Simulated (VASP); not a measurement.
# Si2SnGe (P-4m2) in VASP: relaxation of shape and atoms at fixed volume with PBE

Aim: the relaxation of shape and atoms at fixed volume of Si2SnGe with PBE.

Everything below comes from runs of VASP 6.6.1. Logs are shortened: lines on timing, memory, paths and dates and some standing lists are left out, and cuts for length are marked.

**1. The cell of the first run**

It takes space group P-4m2 (No. 115, tetragonal). The conventional cell has a = 4.093 Å, b = 4.093 Å, c = 5.820 Å, α = 90.00°, β = 90.00°, γ = 90.00°. Within 3.2 Å of Si (site symmetry 2mm) lie 2 Ge at 2.45 Å and 2 Sn at 2.57 Å. Within 3.4 Å of Sn (site symmetry -4m2) lie 4 Si at 2.57 Å. Ge (site symmetry -4m2) has 4 Si at 2.45 Å within 3.2 Å.

**2. Relaxation of shape and atoms at fixed volume, PBE (volume scaled by 0.98)**

Input file INCAR:

```
SYSTEM = Si2SnGe
  ALGO = Normal
  EDIFF = 1E-6
  EDIFFG = -0.001
  ENCUT = 600
  GGA = PE
  IBRION = 2
  ISIF = 4
  ISMEAR = 0
  LASPH = .TRUE.
  LCHARG = .FALSE.
  LREAL = .FALSE.
  LWAVE = .FALSE.
  NELM = 100
  NSW = 80
  PREC = Accurate
  SIGMA = 0.01
```

Input file KPOINTS:

```
k-points
0
G
  10 10 6
  0 0 0
```

Input file POSCAR:

```
Si2SnGe
1.0
    4.0933757758      0.0000000000      0.0000000000
    0.0000000000      4.0933757758      0.0000000000
    0.0000000000      0.0000000000      5.8197709153
Si Sn Ge
2 1 1
Direct
    0.5000000000      0.0000000000      0.7683464591
    0.0000000000      0.5000000000      0.2316535409
    0.0000000000      0.0000000000      0.5000000000
    0.5000000000      0.5000000000      0.0000000000
```

Potentials or basis: VASP PAW PBE potentials, release 64 (Si, Sn_d, Ge_d).

Launch:

```console
$ cat potpaw_PBE.64/Si/POTCAR potpaw_PBE.64/Sn_d/POTCAR potpaw_PBE.64/Ge_d/POTCAR > POTCAR
$ mpirun -np 1 vasp_std > vasp.out
```

OUTCAR:

```text
SYSTEM = Si2SnGe
   EDIFF = 1E-6
   EDIFFG = -0.001
   ENCUT = 600
   GGA = PE
   IBRION = 2
   ISIF = 4
   ISMEAR = 0
   LASPH = .TRUE.
   LREAL = .FALSE.
   NELM = 100
   NSW = 80
   PREC = Accurate

 ion  position               nearest neighbor table
   1  0.500  0.000  0.768-   4 2.45   4 2.45   3 2.57   3 2.57
   2  0.000  0.500  0.232-   4 2.45   4 2.45   3 2.57   3 2.57
   3  0.000  0.000  0.500-   1 2.57   2 2.57   2 2.57   1 2.57
   4  0.500  0.500  0.000-   1 2.45   2 2.45   1 2.45   2 2.45

  LATTYP: Found a simple tetragonal cell.
 ALAT       =     4.0933757758
 C/A-ratio  =     1.4217533972

  Lattice vectors:

 A1 = (   4.0933757758,   0.0000000000,   0.0000000000)
 A2 = (   0.0000000000,   4.0933757758,   0.0000000000)
 A3 = (   0.0000000000,   0.0000000000,   5.8197709153)

Analysis of symmetry for initial positions (statically):
=====================================================================
 Subroutine PRICEL returns:
 Original cell was already a primitive cell.

 Routine SETGRP: Setting up the symmetry group for a
 simple tetragonal supercell.

 Subroutine GETGRP returns: Found  8 space group operations
 (whereof  8 operations were pure point group operations)
 out of a pool of 16 trial point group operations.

The static configuration has the point symmetry D_2d.

Analysis of symmetry for dynamics (positions and initial velocities):
=====================================================================
 Subroutine PRICEL returns:
 Original cell was already a primitive cell.

 Routine SETGRP: Setting up the symmetry group for a
 simple tetragonal supercell.

 Subroutine GETGRP returns: Found  8 space group operations
 (whereof  8 operations were pure point group operations)
 out of a pool of 16 trial point group operations.

The dynamic configuration has the point symmetry D_2d.

 Subroutine INISYM returns: Found  8 space group operations
 (whereof  8 operations are pure point group operations),
 and found     1 'primitive' translations

----------------------------------------------------------------------------------------

                                     Primitive cell

  volume of cell :      97.5145

  direct lattice vectors                    reciprocal lattice vectors
     4.093375776  0.000000000  0.000000000     0.244297141  0.000000000  0.000000000
     0.000000000  4.093375776  0.000000000     0.000000000  0.244297141  0.000000000
     0.000000000  0.000000000  5.819770915     0.000000000  0.000000000  0.171828069

  length of vectors
     4.093375776  4.093375776  5.819770915     0.244297141  0.244297141  0.171828069

  position of ions in fractional coordinates (direct lattice)
     0.500000000  0.000000000  0.768346459
     0.000000000  0.500000000  0.231653541
     0.000000000  0.000000000  0.500000000
     0.500000000  0.500000000  0.000000000

  ion indices of the primitive-cell ions
   primitive index   ion index
                 1           1
                 2           2
                 3           3
                 4           4

----------------------------------------------------------------------------------------

 KPOINTS: k-points

Automatic generation of k-mesh.
 Grid dimensions read from file:
 generate k-points for:   10   10    6

 Generating k-lattice:

  Cartesian coordinates                     Fractional coordinates (reciprocal lattice)
     0.024429714  0.000000000  0.000000000     0.100000000  0.000000000  0.000000000
     0.000000000  0.024429714  0.000000000     0.000000000  0.100000000  0.000000000
     0.000000000  0.000000000  0.028638012     0.000000000  0.000000000  0.166666667

  Length of vectors
     0.024429714  0.024429714  0.028638012

  Shift w.r.t. Gamma in fractional coordinates (k-lattice)
     0.000000000  0.000000000  0.000000000

 Subroutine IBZKPT returns following result:
 ===========================================

 Found     84 irreducible k-points:

 Following reciprocal coordinates:
            Coordinates               Weight
  0.000000  0.000000  0.000000      1.000000
  0.100000  0.000000  0.000000      4.000000
  0.200000  0.000000  0.000000      4.000000
  0.300000  0.000000  0.000000      4.000000
  0.400000  0.000000  0.000000      4.000000
  0.500000  0.000000  0.000000      2.000000
[... 16 lines left out ...]
  0.100000  0.000000  0.166667      8.000000
  0.200000  0.000000  0.166667      8.000000
 [... further k-points ...]
   k-points           NKPTS =     84   k-points in BZ     NKDIM =     84   number of bands    NBANDS=     22
   number of dos      NEDOS =    301   number of ions     NIONS =      4
   total plane-waves  NPLWV =  62208
   dimension x,y,z NGX =    36 NGY =   36 NGZ =   48
   dimension x,y,z NGXF=    72 NGYF=   72 NGZF=   96
   ions per type =               2   1   1
   NGX,Y,Z   is equivalent  to a cutoff of  14.62, 14.62, 13.71 a.u.
   NGXF,Y,Z  is equivalent  to a cutoff of  29.24, 29.24, 27.42 a.u.
 SYSTEM =  Si2SnGe
   PREC   = accura    normal or accurate (medium, high low for compatibility)
   ISTART =      0    job   : 0-new  1-cont  2-samecut
   ICHARG =      2    charge: 1-file 2-atom 10-const
   ISPIN  =      1    spin polarized calculation?
   LNONCOLLINEAR =      F non collinear calculations
   LSORBIT =      F    spin-orbit coupling
   LASPH  =      T    aspherical Exc in radial PAW
   ENCUT  =  600.0 eV  44.10 Ry    6.64 a.u.   8.18  8.18 11.62*2*pi/ulx,y,z
   NELM   =    100;   NELMIN=  2; NELMDL= -5     # of ELM steps
   EDIFF  = 0.1E-05   stopping-criterion for ELM
   LREAL  =      F    real-space projection
   EDIFFG = -.1E-02   stopping-criterion for IOM
   NSW    =     80    number of steps for IOM
   IBRION =      2    ionic relax: 0-MD 1-quasi-New 2-CG
   NFREE  =      1    steps in history (QN), initial steepest desc. (CG)
   ISIF   =      4    stress and relaxation
   ISYM   =      2    0-nonsym 1-usesym 2-fastsym
   POTIM  = 0.5000    time-step for ionic-motion
   TEBEG  =    0.0;   TEEND  =   0.0 temperature during run
   PSTRESS=    0.0 pullay stress
   NELECT =      36.0000    total number of electrons
   NUPDOWN=      -1.0000    fix difference up-down
   EMIN   =  10.00;   EMAX   =-10.00  energy-range for DOS
   EFERMI =   0.00;   METHOD = LEGACY
   ISMEAR =     0;   SIGMA  =   0.01  broadening in eV -4-tet -1-fermi 0-gaus
   EFERMI_NEDOS =   21; number of points for ismear=-14 and -15
   IALGO  =     38    algorithm
   IMIX   =      4    mixing-type and parameters
     AMIX     =   0.40;   BMIX     =  1.00
     AMIX_MAG =   1.60;   BMIX_MAG =  1.00
  volume/ion in A,a.u.               =      24.38       164.52
  Fermi-wavevector in a.u.,A,eV,Ry     =   1.174409  2.219311 18.765645  1.379236
  Thomas-Fermi vector in A             =   2.310806
   LORBIT       =      0    0 simple, 1 ext, 2 COOP (PROOUT), +10 PAW based schemes
   GGA     = PE    functional components
   LHFCALC =     F    Hartree Fock is set to
   AEXX    =    0.0000 exact exchange contribution
   IVDW    =     0    specifies the selected vdW correction
   LEPSILON=     F    determine dielectric tensor
   LRPA    =     F    only Hartree local field effects (RPA)
 conjugate gradient relaxation of ions
 non-spin polarized calculation
 Gauss-broadening in eV      SIGMA  =   0.01
  energy-cutoff  :      600.00
  volume of cell :       97.51
 maximum number of plane-waves:      3276
 NGX is ok and might be reduce to    36
   NGX = 17   NGY = 17   NGZ = 23

--------------------------------------- Ionic step        1  -------------------------------------------

 number of electron      36.0000010 magnetization

 Free energy of the ion-electron system (eV)
  ---------------------------------------------------
  ext. energy  EPLUGINS =         0.00000000
  ---------------------------------------------------
  free energy    TOTEN  =       -18.71567432 eV

  energy without entropy =      -18.71567432  energy(sigma->0) =      -18.71567432

------------------------ aborting loop because EDIFF is reached ----------------------------------------

  FORCE on cell =-STRESS in cart. coord.  units (eV):
  Direction    XX          YY          ZZ          XY          YZ          ZX
  --------------------------------------------------------------------------------------
  -------------------------------------------------------------------------------------
  Total        0.7467778      0.7467778      0.7603337      0.0000000      0.0000000      0.0000000
  in kB       12.2696697     12.2696697     12.4923942      0.0000000      0.0000000      0.0000000
  external PRESSURE =      12.3439112 kB  Pullay stress =       0.0000000 kB
[... 99 lines left out ...]
  energy  without entropy=      -18.7157046351  energy(sigma->0) =      -18.71570464

--------------------------------------- Ionic step        4  -------------------------------------------

 number of electron      36.0000010 magnetization

 Free energy of the ion-electron system (eV)
  ---------------------------------------------------
  ext. energy  EPLUGINS =         0.00000000
  ---------------------------------------------------
  free energy    TOTEN  =       -18.71570454 eV

  energy without entropy =      -18.71570454  energy(sigma->0) =      -18.71570454

 E-fermi :   5.6688     XC(G=0):  -9.3507

 val. band max:        5.6177445188   @ k =   0.0000   0.0000   0.0000
 cond. band min:       5.7643807772   @ k =   0.5000   0.0000   0.5000
 fundamental gap:      0.1466362584
 Fermi energy:         5.6687743938

 k-point     1 :       0.0000    0.0000    0.0000
  band No.  band energies     occupation
      1     -19.0218      2.00000
      2     -19.0192      2.00000
      3     -19.0192      2.00000
      4     -19.0054      2.00000
      5     -18.9927      2.00000
      6     -15.7150      2.00000
[... 574 lines left out ...]
      6     -15.7077      2.00000
[... 14 lines left out ...]
     21       8.3786      0.00000
     22       8.5917      0.00000

 [... further k-points ...]
[... 5 lines left out ...]
  --------------------------------------------------------------------------------------
  -------------------------------------------------------------------------------------
  Total        0.7684996      0.7684996      0.7712430      0.0000000      0.0000000      0.0000000
  in kB       12.6265624     12.6265624     12.6716369      0.0000000      0.0000000      0.0000000
  external PRESSURE =      12.6415872 kB  Pullay stress =       0.0000000 kB
[... 19 lines left out ...]
  FREE ENERGIE OF THE ION-ELECTRON SYSTEM (eV)
  ---------------------------------------------------
  free  energy   TOTEN  =       -18.7157045399 eV

  energy  without entropy=      -18.7157045399  energy(sigma->0) =      -18.71570454

 reached required accuracy - stopping structural energy minimisation
```

It took 2.5 min on 1 thread of Intel Xeon 6975P-C (Granite Rapids), shared host; peak memory 0.41 GiB.

Results:

| Property | Result |
| --- | --- |
| Free energy | -18.7157 eV |
| Energy gained by relaxing | 0.0 meV/atom |
| Ionic steps | 4 |
| Pressure after relaxing | 1.3 GPa |
| Band gap on the k mesh | 0.15 eV, indirect (least direct gap 0.22 eV) |

Final structure:
```
CELL_PARAMETERS angstrom
4.09303 0.00000 0.00000
0.00000 4.09303 0.00000
0.00000 0.00000 5.82077
ATOMIC_POSITIONS crystal
Si 0.50000 0.00000 0.76861
Si 0.00000 0.50000 0.23139
Sn 0.00000 0.00000 0.50000
Ge 0.50000 0.50000 0.00000
```

Caveat: spin-orbit coupling is left out, which moves the levels of the heavy elements. A k mesh can miss the band edges.
